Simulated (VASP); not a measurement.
# Zn12HSe12 (a cell with a defect) in VASP: single point with HSE06

Aim: the single point of Zn12HSe12 (a cell with a defect) with HSE06.

Program: VASP 6.6.1. These are calculated values, not measurements. Logs are shortened: lines on timing, memory, paths and dates and some standing lists are left out, and cuts for length are marked.

### 1 The cell of the first run

The cell holds a defect, 25 atoms: a = 7.967 Å, b = 7.967 Å, c = 11.950 Å, α = 60.00°, β = 60.00°, γ = 60.00°.

### 2 Single point, HSE06

Contents of POSCAR:

```
Zn12HSe12
1.0
    0.0000000000      5.6333730000      5.6333730000
    5.6333730000      0.0000000000      5.6333730000
    8.4500590000      8.4500590000      0.0000000000
Zn Se H
12 12 1
Direct
    0.0066320000      0.9968510000      0.9912840000
    0.0139740000      0.9768180000      0.6656740000
    0.4904830000      0.5002030000      0.3315520000
    0.9648640000      0.1018370000      0.3054800000
    0.5111730000      0.4956760000      0.9919970000
    0.4912700000      0.5031760000      0.6624910000
    0.9843620000      0.4617280000      0.0625550000
    0.5067610000      0.9866960000      0.3205690000
    0.0187190000      0.5017340000      0.6647530000
    0.5193690000      0.9913760000      0.9762770000
    0.0161850000      0.5010960000      0.3438520000
    0.5029150000      0.9876760000      0.6590120000
    0.1517120000      0.1017920000      0.0700320000
    0.1279810000      0.1192380000      0.7450490000
    0.6318910000      0.6141120000      0.4139350000
    0.1342080000      0.1200600000      0.4179970000
    0.6212940000      0.6235260000      0.0808440000
    0.6335120000      0.6129510000      0.7453540000
    0.1386470000      0.6239800000      0.0922790000
    0.6049090000      0.1204700000      0.4129890000
    0.1185460000      0.6051430000      0.7773230000
    0.6291240000      0.1158520000      0.0716020000
    0.1202330000      0.6534860000      0.4204770000
    0.6362110000      0.1219860000      0.7298920000
    0.8740170000      0.3654610000      0.2384300000
```

Contents of INCAR.step1:

```
SYSTEM = Zn12HSe12
PREC = Accurate ; ENCUT = 400
EDIFF = 1E-5 ; ISMEAR = -1
SIGMA = 0.05 ; LREAL = .False.
LASPH = .True. ; NELM = 120
ALGO = Normal ; ISIF = 2
LWAVE = .True. ; LCHARG = .False.
GGA = PE ; NELECT = 218.0
ISYM = 0 ; NBANDS = 126
GGA_COMPAT = .False.
```

Contents of INCAR.step2:

```
SYSTEM = Zn12HSe12
PREC = Accurate ; ENCUT = 400
EDIFF = 1E-6 ; ISMEAR = -1
SIGMA = 0.05 ; LREAL = .False.
LASPH = .True. ; NELM = 120
ALGO = Normal ; ISIF = 2
LWAVE = .False. ; LCHARG = .False.
GGA = PE ; LHFCALC = .True.
HFSCREEN = 0.2079 ; PRECFOCK = Fast
ISTART = 1 ; NELECT = 218.0
ISYM = 0 ; NBANDS = 126
GGA_COMPAT = .False.
```

Contents of KPOINTS:

```
Automatic mesh
0
Gamma
  1 1 1
  0.25 0.25 0.25
```

Potentials or basis: VASP PAW PBE potentials, release 64 (Zn, Se, H).

Started as:

```
$ cat potpaw_PBE.64/Zn/POTCAR potpaw_PBE.64/Se/POTCAR potpaw_PBE.64/H/POTCAR > POTCAR
$ cp INCAR.step1 INCAR
$ mpirun -np 1 vasp_std > vasp.out
$ cp INCAR.step2 INCAR
$ mpirun -np 1 vasp_std > vasp.out
```

OUTCAR:

```text
SYSTEM = Zn12HSe12
   PREC = Accurate
   ENCUT = 400
   EDIFF = 1E-6
   ISMEAR = -1
   LREAL = .False.
   LASPH = .True.
   NELM = 120
   ISIF = 2
   GGA = PE
   LHFCALC = .True.
   HFSCREEN = 0.2079
   PRECFOCK = Fast
   ISTART = 1
   NELECT = 218.0
   ISYM = 0

 ion  position               nearest neighbor table
   1  0.007  0.997  0.991-  13 2.40  14 2.40  19 2.44  22 2.46
   2  0.014  0.977  0.666-  16 2.42  21 2.44  14 2.45  24 2.47
   3  0.490  0.500  0.332-  23 2.43  17 2.45  15 2.47  20 2.47
   4  0.965  0.102  0.305-  25 1.72  16 2.42  13 2.44  20 2.44   7 2.89
   5  0.511  0.496  0.992-  18 2.41  17 2.42  19 2.43  22 2.47
   6  0.491  0.503  0.662-  15 2.43  21 2.45  18 2.45  24 2.49
   7  0.984  0.462  0.063-  25 1.73  19 2.41  17 2.45  13 2.46  21 2.78   4 2.89
   8  0.507  0.987  0.321-  20 2.42  15 2.43  22 2.43  16 2.43
   9  0.019  0.502  0.665-  23 2.39  21 2.44  14 2.49  18 2.51
  10  0.519  0.991  0.976-  13 2.39  17 2.40  24 2.40  22 2.46
  11  0.016  0.501  0.344-  23 2.42  19 2.46  16 2.48  15 2.51
  12  0.503  0.988  0.659-  20 2.40  24 2.44  18 2.44  14 2.44
  13  0.152  0.102  0.070-  10 2.39   1 2.40   4 2.44   7 2.46
  14  0.128  0.119  0.745-   1 2.40  12 2.44   2 2.45   9 2.49
  15  0.632  0.614  0.414-   8 2.43   6 2.43   3 2.47  11 2.51
  16  0.134  0.120  0.418-   4 2.42   2 2.42   8 2.43  11 2.48
  17  0.621  0.624  0.081-  10 2.40   5 2.42   3 2.45   7 2.45
  18  0.634  0.613  0.745-   5 2.41  12 2.44   6 2.45   9 2.51
  19  0.139  0.624  0.092-   7 2.41   5 2.43   1 2.44  11 2.46
  20  0.605  0.120  0.413-  12 2.40   8 2.42   4 2.44   3 2.47
  21  0.119  0.605  0.777-   2 2.44   9 2.44   6 2.45   7 2.78
  22  0.629  0.116  0.072-   8 2.43   1 2.46  10 2.46   5 2.47
  23  0.120  0.653  0.420-   9 2.39  11 2.42   3 2.43
  24  0.636  0.122  0.730-  10 2.40  12 2.44   2 2.47   6 2.49
  25  0.874  0.365  0.238-   4 1.72   7 1.73

IMPORTANT INFORMATION: All symmetrisations will be switched off!
NOSYMM: (Re-)initialisation of all symmetry stuff for point group C_1.

----------------------------------------------------------------------------------------

                                     Primitive cell

  volume of cell :     536.3234

  direct lattice vectors                    reciprocal lattice vectors
     0.000000000  5.633373000  5.633373000    -0.088756771  0.088756771  0.088756771
     5.633373000  0.000000000  5.633373000     0.088756771 -0.088756771  0.088756771
     8.450059000  8.450059000  0.000000000     0.059171184  0.059171184 -0.059171184

  length of vectors
     7.966792499  7.966792499 11.950188041     0.153731238  0.153731238  0.102487498

  position of ions in fractional coordinates (direct lattice)
     0.006632000  0.996851000  0.991284000
     0.013974000  0.976818000  0.665674000
     0.490483000  0.500203000  0.331552000
     0.964864000  0.101837000  0.305480000
     0.511173000  0.495676000  0.991997000
     0.491270000  0.503176000  0.662491000
[... 17 lines left out ...]
     0.636211000  0.121986000  0.729892000
     0.874017000  0.365461000  0.238430000

  ion indices of the primitive-cell ions
   primitive index   ion index
                 1           1
                 2           2
                 3           3
                 4           4
                 5           5
                 6           6
[... 17 lines left out ...]
                24          24
                25          25

----------------------------------------------------------------------------------------

 KPOINTS: Automatic mesh

Automatic generation of k-mesh.
 Grid dimensions read from file:
 generate k-points for:    1    1    1

 Generating k-lattice:

  Cartesian coordinates                     Fractional coordinates (reciprocal lattice)
    -0.088756771  0.088756771  0.088756771     1.000000000  0.000000000  0.000000000
     0.088756771 -0.088756771  0.088756771     0.000000000  1.000000000  0.000000000
     0.059171184  0.059171184 -0.059171184     0.000000000  0.000000000  1.000000000

  Length of vectors
     0.153731238  0.153731238  0.102487498

  Shift w.r.t. Gamma in fractional coordinates (k-lattice)
     0.250000000  0.250000000  0.250000000

 Subroutine IBZKPT returns following result:
 ===========================================

 Found      1 irreducible k-points:

 Following reciprocal coordinates:
            Coordinates               Weight
  0.250000  0.250000  0.250000      2.000000
   k-points           NKPTS =      1   k-points in BZ     NKDIM =      2   number of bands    NBANDS=    126
   number of dos      NEDOS =    301   number of ions     NIONS =     25
   total plane-waves  NPLWV = 233280
   dimension x,y,z NGX =    54 NGY =   54 NGZ =   80
   dimension x,y,z NGXF=   108 NGYF=  108 NGZF=  160
   ions per type =              12  12   1
   NGX,Y,Z   is equivalent  to a cutoff of  11.27, 11.27, 11.13 a.u.
   NGXF,Y,Z  is equivalent  to a cutoff of  22.54, 22.54, 22.26 a.u.
 SYSTEM =  Zn12HSe12
   PREC   = accura    normal or accurate (medium, high low for compatibility)
   ISTART =      1    job   : 0-new  1-cont  2-samecut
   ICHARG =      0    charge: 1-file 2-atom 10-const
   ISPIN  =      1    spin polarized calculation?
   LNONCOLLINEAR =      F non collinear calculations
   LSORBIT =      F    spin-orbit coupling
   LASPH  =      T    aspherical Exc in radial PAW
   ENCUT  =  400.0 eV  29.40 Ry    5.42 a.u.  12.99 12.99 19.49*2*pi/ulx,y,z
   NELM   =    120;   NELMIN=  2; NELMDL=  0     # of ELM steps
   EDIFF  = 0.1E-05   stopping-criterion for ELM
   LREAL  =      F    real-space projection
   EDIFFG = 0.1E-04   stopping-criterion for IOM
   NSW    =      0    number of steps for IOM
   IBRION =     -1    ionic relax: 0-MD 1-quasi-New 2-CG
   NFREE  =      0    steps in history (QN), initial steepest desc. (CG)
   ISIF   =      2    stress and relaxation
   ISYM   =      0    0-nonsym 1-usesym 2-fastsym
   POTIM  = 0.5000    time-step for ionic-motion
   TEBEG  =    0.0;   TEEND  =   0.0 temperature during run
   PSTRESS=    0.0 pullay stress
   NELECT =     218.0000    total number of electrons
   NUPDOWN=      -1.0000    fix difference up-down
   EMIN   =  10.00;   EMAX   =-10.00  energy-range for DOS
   EFERMI =   0.00;   METHOD = LEGACY
   ISMEAR =    -1;   SIGMA  =   0.05  broadening in eV -4-tet -1-fermi 0-gaus
   EFERMI_NEDOS =   21; number of points for ismear=-14 and -15
   IALGO  =     38    algorithm
   IMIX   =      1    mixing-type and parameters
     AMIX     =   0.40;   BMIX     =  1.00
     AMIX_MAG =   1.60;   BMIX_MAG =  1.00
  volume/ion in A,a.u.               =      21.45       144.77
  Fermi-wavevector in a.u.,A,eV,Ry     =   1.212695  2.291660 20.009108  1.470628
  Thomas-Fermi vector in A             =   2.348170
   LORBIT       =      0    0 simple, 1 ext, 2 COOP (PROOUT), +10 PAW based schemes
   GGA     = PE    functional components
   LHFCALC =     T    Hartree Fock is set to
   PRECFOCK=fast      Normal, Fast or Accurate (Low or Medium for compatibility)
   ENCUT4O =  -1.0   cutoff for four orbital integrals eV
   NKREDX  =     1    reduce k-point grid by
   NKREDY  =     1    reduce k-point grid by
   NKREDZ  =     1    reduce k-point grid by
   AEXX    =    0.2500 exact exchange contribution
   HFSCREEN=    0.2079 screening length (either q_TF or 0.3 A-1)
   HFSCREENC=   0.2079 screening length for correlation (either q_TF or 0.3 A-1)
   ENCUTFOCK=  -1.0 apply spherical cutoff to Coloumb kernel
   IVDW    =     0    specifies the selected vdW correction
   LEPSILON=     F    determine dielectric tensor
   LRPA    =     F    only Hartree local field effects (RPA)
 non-spin polarized calculation
  energy-cutoff  :      400.00
  volume of cell :      536.32
 maximum number of plane-waves:      9753
 NGX is ok and might be reduce to    54
  NGX = 28; NGY = 28; NGZ = 42

 number of electron     218.0000022 magnetization

 Free energy of the ion-electron system (eV)
  ---------------------------------------------------
  ext. energy  EPLUGINS =         0.00000000
  ---------------------------------------------------
  free energy    TOTEN  =       -86.51612675 eV

  energy without entropy =      -86.51612675  energy(sigma->0) =      -86.51612675

 E-fermi :   2.4771     XC(G=0):  -7.8631

 val. band max:        1.2854941477   @ k =   0.2500   0.2500   0.2500
 cond. band min:       4.6562291014   @ k =   0.2500   0.2500   0.2500
 fundamental gap:      3.3707349537
 Fermi energy:         2.4771348674

 k-point     1 :       0.2500    0.2500    0.2500
  band No.  band energies     occupation
      1     -13.2555      2.00000
      2     -12.6693      2.00000
      3     -12.6484      2.00000
      4     -12.5876      2.00000
      5     -12.4703      2.00000
      6     -12.4338      2.00000
[... 113 lines left out ...]
    120       6.3789      0.00000
    121       6.4233      0.00000
 [bands above 121 left out]

------------------------ aborting loop because EDIFF is reached ----------------------------------------

  FORCE on cell =-STRESS in cart. coord.  units (eV):
  Direction    XX          YY          ZZ          XY          YZ          ZX
  --------------------------------------------------------------------------------------
  -------------------------------------------------------------------------------------
  Total       20.3503691     20.4691606     14.5263453     -8.0343707      1.7213417      0.3917994
  in kB       60.7933562     61.1482262     43.3950501    -24.0013514      5.1422232      1.1704359
  external PRESSURE =      55.1122108 kB  Pullay stress =       0.0000000 kB

 VOLUME and BASIS-vectors are now :
 -----------------------------------------------------------------------------
  energy-cutoff  :      400.00
  volume of cell :      536.32
      direct lattice vectors                 reciprocal lattice vectors
     0.000000000  5.633373000  5.633373000    -0.088756771  0.088756771  0.088756771
     5.633373000  0.000000000  5.633373000     0.088756771 -0.088756771  0.088756771
     8.450059000  8.450059000  0.000000000     0.059171184  0.059171184 -0.059171184

 POSITION                                       TOTAL-FORCE (eV/Angst)
 -----------------------------------------------------------------------------------
     13.99204      8.41377      5.65299         0.017948      0.017102     -0.035857
     11.12776      5.70371      5.58150        -0.007579      0.002286     -0.018391
      5.61946      5.56471      5.58090         0.008981      0.009190     -0.000368
      3.15501      8.01676      6.00912         0.001810      0.022782     -0.046976
     11.17476     11.26206      5.67196         0.003330      0.012798     -0.030028
      8.43267      8.36560      5.60209         0.018514      0.006800     -0.023923
[... 17 lines left out ...]
      6.85482      9.75164      4.27121         0.002985     -0.003110      0.029169
      4.07353      6.93841      6.98244         0.026209      0.050315     -0.006762
 -----------------------------------------------------------------------------------
    total drift:                               -0.000272      0.001597     -0.000221

  FREE ENERGIE OF THE ION-ELECTRON SYSTEM (eV)
  ---------------------------------------------------
  free  energy   TOTEN  =       -86.5161267488 eV

  energy  without entropy=      -86.5161267487  energy(sigma->0) =      -86.51612675
```

Run time: 18 min. Hardware: 1 thread of Intel Xeon Platinum 8375C at 2.90GHz (Ice Lake), shared host; peak memory 0.71 GiB.

What came out:

| Item | Value |
| --- | --- |
| Free energy | -86.5161 eV |
| Largest force | 0.086 eV/Å |

Forces in eV/Å, atoms in the order of the input:
```
Zn   0.018  0.017 -0.036
Zn  -0.008  0.002 -0.018
Zn   0.009  0.009  0.000
Zn   0.002  0.023 -0.047
Zn   0.003  0.013 -0.030
Zn   0.019  0.007 -0.024
Zn  -0.055 -0.064  0.015
Zn   0.003  0.002 -0.036
Zn   0.014  0.004 -0.041
Zn   0.026  0.025  0.000
Zn   0.027  0.015 -0.028
Zn   0.003  0.024 -0.011
Se  -0.034 -0.011 -0.005
Se   0.008 -0.033  0.030
Se   0.020  0.007  0.018
Se   0.017  0.024  0.034
Se  -0.016 -0.063  0.017
Se  -0.016  0.000  0.025
Se  -0.019 -0.018  0.043
Se  -0.019  0.012  0.005
Se  -0.019 -0.006  0.023
Se   0.002  0.003  0.045
Se  -0.014 -0.040  0.000
Se   0.003 -0.003  0.029
H    0.026  0.050 -0.007
```

Levels at points of the mesh, in eV from the Fermi level:
| k point | band 106 | band 107 | band 108 | band 109 | band 110 | band 111 | band 112 | band 113 |
| --- | --- | --- | --- | --- | --- | --- | --- | --- |
| (0.25, 0.25, 0.25) | -2.02 | -1.63 | -1.47 | -1.19 | 2.18 | 2.88 | 2.98 | 3.01 |

Caveat: the k points lie up to 0.97 Å⁻¹ apart; the cell carries a net charge on a neutralising background, which shifts energy and pressure; the cell is charged against a uniform background, so pressure and absolute levels hang on convention; the PAW data sets were made with another functional, which shifts forces and pressure a little.
